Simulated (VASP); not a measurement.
Crystal: CmSiOs.

```
Cm Os Si
1.0
     4.10924    0.00000    0.00000
    -2.05462    3.55871    0.00000
     0.00000    0.00000    3.95864
Cm Os Si
1 1 1
Direct
  0.00000 0.00000 0.00000
  0.66667 0.33333 0.50000
  0.33333 0.66667 0.50000
```

Base run:

- Program: VASP 6.6.1
- Functional: PBEsol
- Potentials or basis: VASP PAW PBE potentials, release 64 (Cm, Os_sv_GW, Si)
- Cutoff: 500 eV
- k mesh: 10 × 10 × 8
- Occupations: gaussian, width 0.05 eV
- Spin: collinear spin
- Starting moments: [7.26, 0.0, 0.0] μB

Its results: pressure -1.2 GPa; net moment -6.79 μB per cell; site moments Cm -6.59; Os +0.09; Si +0.02 μB.

The run is repeated on the same cell with these changes: potentials or basis from VASP PAW PBE potentials, release 64 (Cm, Os_sv_GW, Si) to VASP PAW PBE potentials, release 64 (Cm, Os, Si); cutoff from 500 eV to 520 eV; further incar settings from ALGO = Normal; EDIFF = 1e-06; NBANDS = 30 to ALGO = Normal; EDIFF = 1e-06; NBANDS = 26; valence electrons from 38 to 30. What comes out?

Pressure -0.2 GPa; net moment 6.79 μB per cell; site moments Cm +6.59; Os -0.06; Si -0.02 μB.

Caveats: the magnetic or orbital state may not be the lowest; the PAW data sets were made with another functional, which shifts forces and pressure a little.

Of two timed runs behind this (PBEsol single point; inputs of 3 atoms), the shorter needed 7.1 min of wall time and the longer 8.4 min, on one MPI rank of Intel Xeon 6975P-C (Granite Rapids) or Intel Xeon Platinum 8259CL (Skylake/Cascade Lake). Launch command: `mpirun -np 1 vasp_std > vasp.out`. The hosts were shared with other jobs, which can slow a run.
